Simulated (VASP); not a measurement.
# HfO2 (Fm-3m) in VASP: relaxation of cell and atoms with PBE

Aim: the relaxation of cell and atoms of HfO2 with PBE.

All numbers are computed with VASP 6.6.1; they aren't measurements. Logs are shortened: lines on timing, memory, paths and dates and some standing lists are left out, and cuts for length are marked.

## Step 1: The cell of the first run

Symmetry: Fm-3m, No. 225, cubic system. Conventional cell: a = 5.097 Å, b = 5.097 Å, c = 5.097 Å, α = 90.00°, β = 90.00°, γ = 90.00°. Hf (site symmetry m-3m) has 8 O at 2.21 Å within 2.9 Å. O (site symmetry -43m) has 4 Hf at 2.21 Å and 6 O at 2.55 Å within 2.9 Å.

## Step 2: Relaxation of cell and atoms, PBE

File INCAR:

```
PREC     = Accurate       # precision mode
ENCUT    = 600            # plane-wave cutoff, eV
EDIFF    = 1E-7           # SCF threshold, eV
ISMEAR   = 0              # smearing method
SIGMA    = 0.02           # smearing width, eV
LREAL    = False          # projectors in reciprocal space
LASPH    = True           # aspherical terms in the spheres
NELM     = 120            # most SCF steps
ALGO     = Normal         # electronic algorithm
ISIF     = 3              # what is computed and relaxed
LWAVE    = False          # write WAVECAR
LCHARG   = False          # write CHGCAR
GGA      = PE             # functional
IBRION   = 2              # ionic algorithm
NSW      = 100            # ionic steps
EDIFFG   = -0.002         # ionic threshold
GGA_COMPAT= False        
NELMIN   = 4
```

File KPOINTS:

```
regular mesh
0
Gamma
  8 8 8
```

File POSCAR:

```
HfO2
1.0
    0.0000000000      2.5482641116      2.5482641116
    2.5482641116      0.0000000000      2.5482641116
    2.5482641116      2.5482641116      0.0000000000
Hf O
1 2
Direct
    0.0000000000      0.0000000000      0.0000000000
    0.2500000000      0.2500000000      0.2500000000
    0.7500000000      0.7500000000      0.7500000000
```

Potentials or basis: VASP PAW PBE potentials, release 64 (Hf_pv, O).

Command:

```console
cat potpaw_PBE.64/Hf_pv/POTCAR potpaw_PBE.64/O/POTCAR > POTCAR
mpirun -np 1 vasp_std > vasp.out
```

OUTCAR:

```text
PREC = Accurate
   ENCUT = 600
   EDIFF = 1E-7
   ISMEAR = 0
   LREAL = False
   LASPH = True
   NELM = 120
   ISIF = 3
   GGA = PE
   IBRION = 2
   NSW = 100
   EDIFFG = -0.002
   NELMIN = 4

 ion  position               nearest neighbor table
   1  0.000  0.000  0.000-   3 2.21   3 2.21   3 2.21   2 2.21   3 2.21   2 2.21   2 2.21   2 2.21

   2  0.250  0.250  0.250-   1 2.21   1 2.21   1 2.21   1 2.21
   3  0.750  0.750  0.750-   1 2.21   1 2.21   1 2.21   1 2.21

  LATTYP: Found a face centered cubic cell.
 ALAT       =     5.0965282232

  Lattice vectors:

 A1 = (   0.0000000000,   2.5482641116,   2.5482641116)
 A2 = (   2.5482641116,   0.0000000000,   2.5482641116)
 A3 = (   2.5482641116,   2.5482641116,   0.0000000000)

Analysis of symmetry for initial positions (statically):
=====================================================================
 Subroutine PRICEL returns:
 Original cell was already a primitive cell.

 Routine SETGRP: Setting up the symmetry group for a
 face centered cubic supercell.

 Subroutine GETGRP returns: Found 48 space group operations
 (whereof 48 operations were pure point group operations)
 out of a pool of 48 trial point group operations.

The static configuration has the point symmetry O_h .

Analysis of symmetry for dynamics (positions and initial velocities):
=====================================================================
 Subroutine PRICEL returns:
 Original cell was already a primitive cell.

 Routine SETGRP: Setting up the symmetry group for a
 face centered cubic supercell.

 Subroutine GETGRP returns: Found 48 space group operations
 (whereof 48 operations were pure point group operations)
 out of a pool of 48 trial point group operations.

The dynamic configuration has the point symmetry O_h .

 Subroutine INISYM returns: Found 48 space group operations
 (whereof 48 operations are pure point group operations),
 and found     1 'primitive' translations

----------------------------------------------------------------------------------------

                                     Primitive cell

  volume of cell :      33.0951

  direct lattice vectors                    reciprocal lattice vectors
     0.000000000  2.548264112  2.548264112    -0.196212001  0.196212001  0.196212001
[... 108 lines left out ...]
     AMIX_MAG =   1.60;   BMIX_MAG =  1.00
  volume/ion in A,a.u.               =      11.03        74.45
  Fermi-wavevector in a.u.,A,eV,Ry     =   1.428767  2.699977 27.774579  2.041374
  Thomas-Fermi vector in A             =   2.548793
   LORBIT       =      0    0 simple, 1 ext, 2 COOP (PROOUT), +10 PAW based schemes
   GGA     = PE    functional components
   LHFCALC =     F    Hartree Fock is set to
   AEXX    =    0.0000 exact exchange contribution
   IVDW    =     0    specifies the selected vdW correction
   LEPSILON=     F    determine dielectric tensor
   LRPA    =     F    only Hartree local field effects (RPA)
 conjugate gradient relaxation of ions
 non-spin polarized calculation
 Gauss-broadening in eV      SIGMA  =   0.02
  energy-cutoff  :      600.00
  volume of cell :       33.10
 maximum number of plane-waves:      1124
 NGX is ok and might be reduce to    30
   NGX = 15   NGY = 15   NGZ = 15

--------------------------------------- Ionic step        1  -------------------------------------------

 number of electron      21.9999994 magnetization

 Free energy of the ion-electron system (eV)
  ---------------------------------------------------
  ext. energy  EPLUGINS =         0.00000000
  ---------------------------------------------------
  free energy    TOTEN  =       -30.24908447 eV

  energy without entropy =      -30.24908447  energy(sigma->0) =      -30.24908447

------------------------ aborting loop because EDIFF is reached ----------------------------------------

  FORCE on cell =-STRESS in cart. coord.  units (eV):
  Direction    XX          YY          ZZ          XY          YZ          ZX
  --------------------------------------------------------------------------------------
  -------------------------------------------------------------------------------------
  Total       -0.7693031     -0.7693031     -0.7693031     -0.0000000      0.0000000     -0.0000000
  in kB      -37.2430105    -37.2430105    -37.2430105     -0.0000000      0.0000000     -0.0000000
  external PRESSURE =     -37.2430105 kB  Pullay stress =       0.0000000 kB
[... 61 lines left out ...]
--------------------------------------- Ionic step        3  -------------------------------------------

 number of electron      21.9999997 magnetization

 Free energy of the ion-electron system (eV)
  ---------------------------------------------------
  ext. energy  EPLUGINS =         0.00000000
  ---------------------------------------------------
  free energy    TOTEN  =       -30.25500887 eV

  energy without entropy =      -30.25500887  energy(sigma->0) =      -30.25500887

 E-fermi :   4.4113     XC(G=0): -11.8358

 val. band max:        4.2731984640   @ k =   0.5000   0.5000   0.0000
 cond. band min:       8.0752237749   @ k =   0.5000   0.5000   0.0000
 fundamental gap:      3.8020253108
 Fermi energy:         4.4113090048

 k-point     1 :       0.0000    0.0000    0.0000
  band No.  band energies     occupation
      1     -25.4146      2.00000
      2     -25.4146      2.00000
      3     -25.4146      2.00000
      4     -14.4550      2.00000
      5     -11.4254      2.00000
      6      -1.0660      2.00000
      7      -1.0660      2.00000
      8      -1.0660      2.00000
      9       3.6669      2.00000
     10       3.6669      2.00000
     11       3.6669      2.00000
     12       8.1548      0.00000
     13       8.1548      0.00000
     14      10.1084      0.00000
[... 401 lines left out ...]
      2     -25.5880      2.00000
      3     -25.4918      2.00000
      4     -12.8657      2.00000
      5     -12.3154      2.00000
      6      -0.5505      2.00000
      7      -0.2018      2.00000
      8       0.7598      2.00000
      9       2.0543      2.00000
     10       2.9215      2.00000
     11       3.0244      2.00000
     12       8.8772      0.00000
     13       9.2794      0.00000
     14      11.2690      0.00000
     15      12.3628      0.00000

 [... further k-points ...]

------------------------ aborting loop because EDIFF is reached ----------------------------------------

  FORCE on cell =-STRESS in cart. coord.  units (eV):
  Direction    XX          YY          ZZ          XY          YZ          ZX
  --------------------------------------------------------------------------------------
  -------------------------------------------------------------------------------------
  Total       -0.0034797     -0.0034797     -0.0034797     -0.0000000     -0.0000000      0.0000000
  in kB       -0.1710423     -0.1710423     -0.1710423     -0.0000000     -0.0000000      0.0000000
  external PRESSURE =      -0.1710423 kB  Pullay stress =       0.0000000 kB
[... 18 lines left out ...]
  FREE ENERGIE OF THE ION-ELECTRON SYSTEM (eV)
  ---------------------------------------------------
  free  energy   TOTEN  =       -30.2550088749 eV

  energy  without entropy=      -30.2550088749  energy(sigma->0) =      -30.25500887

 reached required accuracy - stopping structural energy minimisation
```

It took 50 s on 1 thread of Intel Xeon (Emerald Rapids), shared host; peak memory 0.18 GiB.

What came out:

- Free energy: -30.2550 eV
- Relaxed volume: 10.87 Å³/atom
- Relaxed cell: a = 3.586 Å, b = 3.586 Å, c = 3.586 Å, α = 60.00°, β = 60.00°, γ = 60.00°
- Space group after relaxing (to 0.1 Å): Fm-3m (No. 225)
- Energy gained by relaxing: 2.0 meV/atom
- Ionic steps: 3
- Pressure after relaxing: 0.0 GPa
- Band gap on the k mesh: 3.80 eV

The path:
| step | energy change (eV) | largest force (eV/Å) | pressure (GPa) | volume (Å³) |
| --- | --- | --- | --- | --- |
| 1 | 0.0000 | 0.0000 | -3.72 | 33.10 |
| 2 | 0.0067 | 0.0000 | 5.83 | 31.88 |
| 3 | -0.0059 | 0.0000 | -0.02 | 32.60 |

Final structure:
```cif
data_structure
_symmetry_space_group_name_H-M 'P 1'
_symmetry_Int_Tables_number 1
_cell_length_a 3.5856
_cell_length_b 3.5856
_cell_length_c 3.5856
_cell_angle_alpha 60.000
_cell_angle_beta 60.000
_cell_angle_gamma 60.000
_cell_volume 32.60
loop_
_atom_site_label
_atom_site_type_symbol
_atom_site_fract_x
_atom_site_fract_y
_atom_site_fract_z
_atom_site_occupancy
Hf1 Hf 0.00000 0.00000 0.00000 1
O1 O 0.25000 0.25000 0.25000 1
O2 O 0.75000 0.75000 0.75000 1
```

Levels at points of the mesh, in eV from the valence-band top:
| k point | band 8 | band 9 | band 10 | band 11 | band 12 | band 13 | band 14 | band 15 |
| --- | --- | --- | --- | --- | --- | --- | --- | --- |
| (0.00, 0.00, 0.00) | -5.34 | -0.61 | -0.61 | -0.61 | 3.88 | 3.88 | 5.84 | 10.42 |
| (0.50, 0.00, 0.00) | -3.04 | -2.73 | -1.83 | -1.83 | 4.61 | 4.61 | 6.98 | 9.07 |
| (0.50, 0.50, 0.00) | -3.46 | -1.53 | -1.53 | 0.00 | 3.80 | 5.50 | 6.63 | 8.16 |

Caveat: spin-orbit coupling is left out, which moves the levels of the heavy elements. A k mesh can miss the band edges.
